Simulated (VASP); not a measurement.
Write the native input for VASP 6.6.1 that does the following.

- Task: single point
- Functional: PBE
- Dispersion: D3(BJ)
- Potentials or basis: VASP PAW PBE potentials, release 64 (Ga_d, P, H)
- Cutoff: 400 eV
- k mesh: 9 × 9 × 1
- Occupations: gaussian, width 0.02 eV
- Spin: no spin polarisation
- Dipole correction: yes
- Further INCAR settings: ALGO = Normal; EDIFF = 1e-06; NBANDS = 18; NELMDL = -8

The structure of GaPH2 lies in POSCAR:

```
GaPH2
1.0
    3.8780000000      0.0000000000      0.0000000000
   -1.9390000000      3.3584465159      0.0000000000
    0.0000000000      0.0000000000     32.0000000000
Ga P H
1 1 2
Direct
    0.3333333333      0.6666666667      0.5126086259
    0.6666666667      0.3333333333      0.4875160361
    0.3333333333      0.6666666667      0.5625233616
    0.6666666667      0.3333333333      0.4419296116
```

These files were run (other wordings do the same):

INCAR

```
SYSTEM = GaPH2
PREC = Accurate ; ENCUT = 400
EDIFF = 1E-6 ; ISMEAR = 0
SIGMA = 0.02 ; LREAL = .False.
LASPH = .True. ; NELM = 120
ALGO = Normal ; ISIF = 2
LWAVE = .False. ; LCHARG = .False.
LDIPOL = .True. ; IDIPOL = 3
DIPOL = 0.5 0.5 0.501 ; GGA = PE
IVDW = 12 ; NBANDS = 18
GGA_COMPAT = .False. ; NELMDL = -8
```

KPOINTS

```
Automatic mesh
0
Gamma
  9 9 1
  0 0 0
```

Potentials or basis: VASP PAW PBE potentials, release 64 (Ga_d, P, H).

Command:

```console
$ cat potpaw_PBE.64/Ga_d/POTCAR potpaw_PBE.64/P/POTCAR potpaw_PBE.64/H/POTCAR > POTCAR
$ mpirun -np 1 vasp_std > vasp.out
```

Results of the run:

```json
{
  "Largest force": "0.704 eV/Å",
  "Band gap on the k mesh": "2.51 eV",
  "Dispersion energy per atom": "-0.089 eV"
}
```

It took 110 s on 1 thread of Intel Xeon 8481C, on a shared host, peak memory 0.44 GiB.
